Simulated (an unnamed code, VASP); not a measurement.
**Two plane-wave programs on Te**

```
CELL_PARAMETERS angstrom
5.85004 0.00000 0.00000
0.00000 5.85004 0.00000
0.00000 0.00000 4.79120
ATOMIC_POSITIONS crystal
Te 0.00000 0.00000 0.00000
Te 0.50000 0.50000 0.00000
Te 0.00000 0.50000 0.83004
Te 0.50000 0.00000 0.16996
```

Alike in both runs: functional PBE; k mesh 8 × 8 × 10; occupations gaussian, width 0.1 eV; no spin polarisation.

The unnamed code relaxed the structure, and its values are those at the end. VASP's run is a single point on that final structure, the one shown.

```csv
,VASP,unnamed code
version,VASP 6.6.1,unnamed code
potentials or method,"VASP PAW PBE potentials, release 64 (Te)","scalar-relativistic, plane waves, PAW"
plane-wave cutoff (eV),520,420
valence electrons in the cell,24,64
```

|  | VASP | unnamed code | unnamed code less VASP |
| --- | --- | --- | --- |
| gap on the k mesh at the Fermi level (eV) | none | none | - |
| pressure (GPa) | 0.0 | 0.0 | +0.03 |

A gap of «none» marks a metal or a gap that the smearing closes. The functional is the same, so the differences come from potentials, cutoffs and numerics. VASP's potentials hold 24 valence electrons a cell and the unnamed code's 64, so a difference there can come from the potentials and not from the codes.

Neither program's run includes spin-orbit coupling.

How long it took:

|  | unnamed code | VASP |
| --- | --- | --- |
| wall time | 76 s | not given |
| run on | 1 thread | 1 core |
| processor | Arm Neoverse V2 | Intel Xeon 6975P-C (Granite Rapids) |
| launch command | `dft run input.yaml --threads 1 --pin off --max-ram 2048MiB --backend cpu --events-out ev --progress --plain --runs-dir out` | `mpirun -np 1 vasp_std > vasp.out` |

Each time is that of a single run on a shared host, so it is rough. The unnamed code's time covers its whole relaxation, of 2 steps. The unnamed code was a development build.
